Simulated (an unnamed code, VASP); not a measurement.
## GeS in VASP and in the unnamed code

The input POSCAR:

```
GeS
1.0
    3.5897086654      0.0000000000      0.0000000000
    0.0000000000      4.5471733621      0.0000000000
    0.0000000000      0.0000000000     40.8871826238
Ge S
8 8
Direct
    0.7500000000      0.6357285249      0.2690329657
    0.2500000000      0.1357285249      0.3335853405
    0.7500000000      0.8642714751      0.4014935303
    0.2500000000      0.3642714751      0.4660459051
    0.7500000000      0.6357285249      0.5339540949
    0.2500000000      0.1357285249      0.5985064697
    0.7500000000      0.8642714751      0.6664146595
    0.2500000000      0.3642714751      0.7309670343
    0.2500000000      0.9868015271      0.2762562035
    0.7500000000      0.4868015271      0.3263621027
    0.2500000000      0.5131984729      0.4087167681
    0.7500000000      0.0131984729      0.4588226673
    0.2500000000      0.9868015271      0.5411773327
    0.7500000000      0.4868015271      0.5912832319
    0.2500000000      0.5131984729      0.6736378973
    0.7500000000      0.0131984729      0.7237437965
```

INCAR.step1

```
ALGO = Normal ; DIPOL = 0.5 0.5 0.500
EDIFF = 1E-5 ; ENCUT = 450
GGA = PE ; GGA_COMPAT = False
IDIPOL = 3 ; ISMEAR = 0
KPAR = 4 ; LASPH = True
LCHARG = False ; LDIPOL = True
LREAL = False ; LWAVE = True
NBANDS = 94 ; NELM = 120
NELMDL = -8 ; PREC = Accurate
SIGMA = 0.05
```

INCAR.step2

```
ALGO = Normal ; DIPOL = 0.5 0.5 0.500
EDIFF = 1E-6 ; ENCUT = 450
GGA_COMPAT = False ; IDIPOL = 3
ISIF = 2 ; ISMEAR = 0
ISTART = 1 ; KPAR = 4
LASPH = True ; LCHARG = False
LDIPOL = True ; LMIXTAU = True
LREAL = False ; LWAVE = False
METAGGA = R2SCAN ; NBANDS = 94
NELM = 120 ; PREC = Accurate
SIGMA = 0.05
```

The input KPOINTS:

```
k-points
0
Gamma
  8 6 1
```

Input for the unnamed code:

```yaml
crystal:
  lattice:
    - [3.5897086654, 0.0, 0.0]
    - [0.0, 4.5471733621, 0.0]
    - [0.0, 0.0, 40.8871826238]
  atoms:
    - { symbol: Ge, position: [0.75, 0.6357285249, 0.2690329657] }
    - { symbol: S, position: [0.25, 0.9868015271, 0.2762562035] }
    - { symbol: S, position: [0.75, 0.4868015271, 0.3263621027] }
    - { symbol: Ge, position: [0.25, 0.1357285249, 0.3335853405] }
    - { symbol: Ge, position: [0.75, 0.8642714751, 0.4014935303] }
    - { symbol: S, position: [0.25, 0.5131984729, 0.4087167681] }
    - { symbol: S, position: [0.75, 0.0131984729, 0.4588226673] }
    - { symbol: Ge, position: [0.25, 0.3642714751, 0.4660459051] }
    - { symbol: Ge, position: [0.75, 0.6357285249, 0.5339540949] }
    - { symbol: S, position: [0.25, 0.9868015271, 0.5411773327] }
    - { symbol: S, position: [0.75, 0.4868015271, 0.5912832319] }
    - { symbol: Ge, position: [0.25, 0.1357285249, 0.5985064697] }
    - { symbol: Ge, position: [0.75, 0.8642714751, 0.6664146595] }
    - { symbol: S, position: [0.25, 0.5131984729, 0.6736378973] }
    - { symbol: S, position: [0.75, 0.0131984729, 0.7237437965] }
    - { symbol: Ge, position: [0.25, 0.3642714751, 0.7309670343] }
basis:
  ecutwfc: 500
kpoints:
  mp_grid: { grid: [8, 6, 1] }
hamiltonian:
  xc: r2scan
scf:
  occupations: { method: gaussian, width: 0.05 }
output:
  forces: true
  stress: true
  eigenvalues: true
  write_density: true
  write_potential: true
  elf: true
  volumetric_format: npy
efield:
  axis: 3
  dipole_correction: true
  ramp_width: 0.04
```

Alike in both runs: task single point; functional r2SCAN; k mesh 8 × 6 × 1; occupations gaussian, width 0.05 eV; no spin polarisation.

```csv
,VASP,unnamed code
version,VASP 6.6.1,unnamed code
potentials or method,"VASP PAW PBE potentials, release 64 (Ge_d, S)","scalar-relativistic, plane waves, PAW"
plane-wave cutoff (eV),450,500
valence electrons in the cell,160,160
```

|  | VASP | unnamed code | unnamed code less VASP |
| --- | --- | --- | --- |
| gap on the k mesh at the Fermi level (eV) | 1.49 | 1.49 | -0.002 |
| least direct gap on the mesh (eV) | 1.49 | 1.49 | -0.002 |
| rms of the force components (eV/Å) | 0.039 | 0.039 | -0.0002 |

VASP's potentials were made for PBE, not for r2SCAN. With one functional, cell and mesh, what is left measures potentials, basis and numerics. The unnamed code's warnings: xc potential rough in thin density.

How long it took:

|  | VASP | unnamed code |
| --- | --- | --- |
| wall time | not given | 86 s |
| run on | 4 cores (one MPI rank each) | 2 threads |
| processor | AMD EPYC 9R45 (Zen 5) | Intel Xeon 6975P-C (Granite Rapids) |
| launch command | `mpirun -np 4 vasp_std > vasp.out` | `dft run input.yaml --threads 2 --pin off --max-ram 5120MiB --backend cpu --events-out ev --progress --plain --runs-dir out` |

Each run was timed once on a host shared with other jobs, which can slow it. A run may also have computed things that aren't shown. The unnamed code was a development build. These times show the scale of the cost.
